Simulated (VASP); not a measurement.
# CoGe3 (P4/mmm) in VASP: single point with PBE

Aim: the single point of CoGe3 with PBE.

Program: VASP 6.6.1. These are calculated values, not measurements. Logs are shortened: lines on timing, memory, paths and dates and some standing lists are left out, and cuts for length are marked.

### 1 The cell of the first run

Symmetry: P4/mmm, No. 123, tetragonal system. The conventional cell has a = 3.925 Å, b = 3.925 Å, c = 4.204 Å, α = 90.00°, β = 90.00°, γ = 90.00°. Within 3.7 Å of Ge (site symmetry mmm) lie 8 Ge at 2.78 to 2.88 Å and 4 Co at 2.88 Å. Ge (site symmetry 4/mmm) has 4 Co at 2.78 Å and 8 Ge at 2.88 Å within 3.7 Å. Co (site symmetry 4/mmm) has 12 Ge at 2.78 to 2.88 Å within 3.7 Å.

### 2 Single point, PBE, collinear spin, antiferromagnetic start

INCAR

```
SYSTEM = CoGe3
  ALGO = Normal
  EDIFF = 1E-7
  ENCUT = 520
  GGA = PE
  ISIF = 2
  ISMEAR = 0
  ISPIN = 2
  KPAR = 4
  LASPH = .True.
  LCHARG = .False.
  LMAXMIX = 4
  LORBIT = 11
  LREAL = .False.
  LWAVE = .False.
  MAGMOM = 0 0 0 0 0 0 2 -2
  NBANDS = 65
  NELM = 150
  PREC = Accurate
  SIGMA = 0.1
```

KPOINTS

```
k-points
0
Gamma
  10 10 5
  0 0 0
```

POSCAR

```
CoGe3
1.0
    3.9252086999      0.0000000000      0.0000000000
    0.0000000000      3.9252086999      0.0000000000
    0.0000000000      0.0000000000      8.4084058949
Ge Co
6 2
Direct
    0.0000000000      0.5000000000      0.2500000000
    0.5000000000      1.0000000000      0.2500000000
    0.5000000000      0.5000000000      0.0000000000
    0.0000000000      0.5000000000      0.7500000000
    0.5000000000      1.0000000000      0.7500000000
    0.5000000000      0.5000000000      0.5000000000
    1.0000000000      1.0000000000      1.0000000000
    1.0000000000      1.0000000000      0.5000000000
```

Potentials or basis: VASP PAW PBE potentials, release 64 (Ge_d, Co).

On the command line:

```sh
$ cat potpaw_PBE.64/Ge_d/POTCAR potpaw_PBE.64/Co/POTCAR > POTCAR
$ mpirun -np 4 vasp_std > vasp.out
```

OUTCAR:

```text
SYSTEM = CoGe3
   EDIFF = 1E-7
   ENCUT = 520
   GGA = PE
   ISIF = 2
   ISMEAR = 0
   ISPIN = 2
   LASPH = .True.
   LORBIT = 11
   LREAL = .False.
   NELM = 150
   PREC = Accurate

 ion  position               nearest neighbor table
   1  0.000  0.500  0.250-   2 2.78   2 2.78   2 2.78   2 2.78   8 2.88   3 2.88   7 2.88   8 2.88
                             6 2.88   3 2.88   6 2.88   7 2.88
   2  0.500  0.000  0.250-   1 2.78   1 2.78   1 2.78   1 2.78   8 2.88   3 2.88   3 2.88   6 2.88
                             6 2.88   7 2.88   8 2.88   7 2.88
   3  0.500  0.500  0.000-   7 2.78   7 2.78   7 2.78   7 2.78   1 2.88   2 2.88   5 2.88   2 2.88
                             1 2.88   4 2.88   4 2.88   5 2.88
   4  0.000  0.500  0.750-   5 2.78   5 2.78   5 2.78   5 2.78   8 2.88   3 2.88   7 2.88   8 2.88
                             3 2.88   6 2.88   6 2.88   7 2.88
   5  0.500  0.000  0.750-   4 2.78   4 2.78   4 2.78   4 2.78   8 2.88   3 2.88   3 2.88   6 2.88
                             6 2.88   7 2.88   8 2.88   7 2.88
   6  0.500  0.500  0.500-   8 2.78   8 2.78   8 2.78   8 2.78   1 2.88   2 2.88   5 2.88   2 2.88
                             1 2.88   4 2.88   4 2.88   5 2.88
   7  0.000  0.000  0.000-   3 2.78   3 2.78   3 2.78   3 2.78   5 2.88   1 2.88   2 2.88   4 2.88
                             2 2.88   1 2.88   5 2.88   4 2.88
   8  0.000  0.000  0.500-   6 2.78   6 2.78   6 2.78   6 2.78   1 2.88   1 2.88   4 2.88   2 2.88
                             2 2.88   5 2.88   4 2.88   5 2.88
[... 7 lines left out ...]
 A1 = (   3.9252086999,   0.0000000000,   0.0000000000)
 A2 = (   0.0000000000,   3.9252086999,   0.0000000000)
 A3 = (   0.0000000000,   0.0000000000,   8.4084058949)

Analysis of symmetry for initial positions (statically):
=====================================================================
 Subroutine PRICEL returns following result:

  LATTYP: Found a simple tetragonal cell.
 ALAT       =     3.9252086999
 C/A-ratio  =     1.0710775576
[... 12 lines left out ...]
 Subroutine GETGRP returns: Found 16 space group operations
 (whereof 16 operations were pure point group operations)
 out of a pool of 16 trial point group operations.

The static configuration has the point symmetry D_4h.

Analysis of symmetry for dynamics (positions and initial velocities):
=====================================================================
 Subroutine PRICEL returns following result:

  LATTYP: Found a simple tetragonal cell.
 ALAT       =     3.9252086999
 C/A-ratio  =     1.0710775576
[... 12 lines left out ...]
 Subroutine GETGRP returns: Found 16 space group operations
 (whereof 16 operations were pure point group operations)
 out of a pool of 16 trial point group operations.

The dynamic configuration has the point symmetry D_4h.

Analysis of structural, dynamic, and magnetic symmetry:
=====================================================================
 Subroutine PRICEL returns following result:

  LATTYP: Found a simple tetragonal cell.
 ALAT       =     3.9252086999
 C/A-ratio  =     1.0710775576
[... 176 lines left out ...]
 Fermi energy:         7.9035340536

 spin component 1

 k-point     1 :       0.0000    0.0000    0.0000
  band No.  band energies     occupation
      1     -16.9865      1.00000
      2     -16.9818      1.00000
      3     -16.9812      1.00000
      4     -16.9781      1.00000
      5     -16.9781      1.00000
      6     -16.9202      1.00000
[... 1573 lines left out ...]
     62      12.3190      0.00000
     63      12.3470      0.00000

 [... further k-points ...]

 spin component 2

 k-point     1 :       0.0000    0.0000    0.0000
  band No.  band energies     occupation
      1     -16.9865      1.00000
      2     -16.9818      1.00000
      3     -16.9812      1.00000
      4     -16.9781      1.00000
      5     -16.9781      1.00000
      6     -16.9202      1.00000
[... 1573 lines left out ...]
     62      12.3190      0.00000
     63      12.3470      0.00000

 [... further k-points ...]

 [bands above 63 left out]

------------------------ aborting loop because EDIFF is reached ----------------------------------------

  FORCE on cell =-STRESS in cart. coord.  units (eV):
  Direction    XX          YY          ZZ          XY          YZ          ZX
  --------------------------------------------------------------------------------------
  -------------------------------------------------------------------------------------
  Total        0.0138669      0.0138669      0.0025695      0.0000000     -0.0000000      0.0000000
  in kB        0.1714948      0.1714948      0.0317775      0.0000000     -0.0000000      0.0000000
  external PRESSURE =       0.1249224 kB  Pullay stress =       0.0000000 kB

 VOLUME and BASIS-vectors are now :
 -----------------------------------------------------------------------------
  energy-cutoff  :      520.00
  volume of cell :      129.55
      direct lattice vectors                 reciprocal lattice vectors
     3.925208700  0.000000000  0.000000000     0.254763524  0.000000000  0.000000000
     0.000000000  3.925208700  0.000000000     0.000000000  0.254763524  0.000000000
     0.000000000  0.000000000  8.408405895     0.000000000  0.000000000  0.118928607

 POSITION                                       TOTAL-FORCE (eV/Angst)
 -----------------------------------------------------------------------------------
      0.00000      1.96260      2.10210        -0.000000      0.000000      0.000000
      1.96260      0.00000      2.10210         0.000000     -0.000000      0.000000
      1.96260      1.96260      0.00000         0.000000      0.000000      0.000000
      0.00000      1.96260      6.30630        -0.000000      0.000000     -0.000000
      1.96260      0.00000      6.30630         0.000000     -0.000000     -0.000000
      1.96260      1.96260      4.20420         0.000000      0.000000      0.000000
      0.00000      0.00000      0.00000         0.000000      0.000000      0.000000
      0.00000      0.00000      4.20420         0.000000      0.000000      0.000000
 -----------------------------------------------------------------------------------
    total drift:                                0.000000      0.000000      0.000000

  FREE ENERGIE OF THE ION-ELECTRON SYSTEM (eV)
  ---------------------------------------------------
  free  energy   TOTEN  =       -38.0014122698 eV

  energy  without entropy=      -37.9703194316  energy(sigma->0) =      -37.98586585

 total charge

# of ion       s       p       d       tot
------------------------------------------
    1        1.238   0.979  10.048  12.265
    2        1.238   0.979  10.048  12.265
    3        1.233   0.966  10.045  12.244
    4        1.238   0.979  10.048  12.265
    5        1.238   0.979  10.048  12.265
    6        1.233   0.966  10.045  12.244
    7        0.340   0.250   7.382   7.972
    8        0.340   0.250   7.382   7.972
--------------------------------------------------
tot          8.096   6.350  75.045  89.492

 magnetization (x)

# of ion       s       p       d       tot
------------------------------------------
    1        0.000   0.000   0.000   0.000
    2        0.000   0.000   0.000   0.000
    3        0.023  -0.035  -0.001  -0.013
    4        0.000   0.000   0.000   0.000
    5        0.000   0.000   0.000   0.000
    6       -0.023   0.035   0.001   0.013
    7        0.011  -0.001   1.210   1.219
    8       -0.011   0.001  -1.210  -1.219
--------------------------------------------------
tot          0.000   0.000   0.000   0.000
```

It took 6.5 min on 4 MPI ranks of Intel Xeon Platinum 8488C (Sapphire Rapids), shared host; peak memory 0.77 GiB.

Results:

```
Free energy                                           : -38.0014 eV
Pressure                                              : 0.0 GPa
Band gap on the k mesh                                : zero (filled and empty bands overlap)
Net moment                                            : 0.00 μB per cell
Site moments                                          : Ge +0.00, -0.01, +0.01 (each value once); Co +1.22, -1.22 μB
Valence electrons inside the program's atomic spheres : Ge 12.27, 12.24 (each value once); Co 7.97
```

Levels at points of the mesh, in eV from the Fermi level:
Spin up:
| k point | band 47 | band 48 | band 49 | band 50 | band 51 | band 52 | band 53 | band 54 | band 55 | band 56 |
| --- | --- | --- | --- | --- | --- | --- | --- | --- | --- | --- |
| (0.00, 0.00, 0.00) | -0.53 | -0.48 | -0.35 | -0.34 | -0.34 | 0.35 | 0.35 | 0.57 | 0.87 | 0.98 |
| (0.50, 0.00, 0.00) | -0.91 | -0.57 | -0.17 | 0.14 | 0.20 | 0.35 | 0.37 | 0.66 | 0.68 | 1.48 |
| (0.50, 0.50, 0.00) | -0.83 | -0.68 | -0.46 | -0.46 | -0.45 | -0.43 | -0.32 | 0.48 | 0.48 | 0.49 |
Spin down:
| k point | band 48 | band 49 | band 50 | band 51 | band 52 | band 53 | band 54 | band 55 |
| --- | --- | --- | --- | --- | --- | --- | --- | --- |
| (0.00, 0.00, 0.00) | -0.48 | -0.35 | -0.34 | -0.34 | 0.35 | 0.35 | 0.57 | 0.87 |
| (0.50, 0.00, 0.00) | -0.57 | -0.17 | 0.14 | 0.20 | 0.35 | 0.37 | 0.66 | 0.68 |
| (0.50, 0.50, 0.00) | -0.68 | -0.46 | -0.46 | -0.45 | -0.43 | -0.32 | 0.48 | 0.48 |

Caveat: the antiferromagnetic order is the one typed at the start, and another may lie lower.
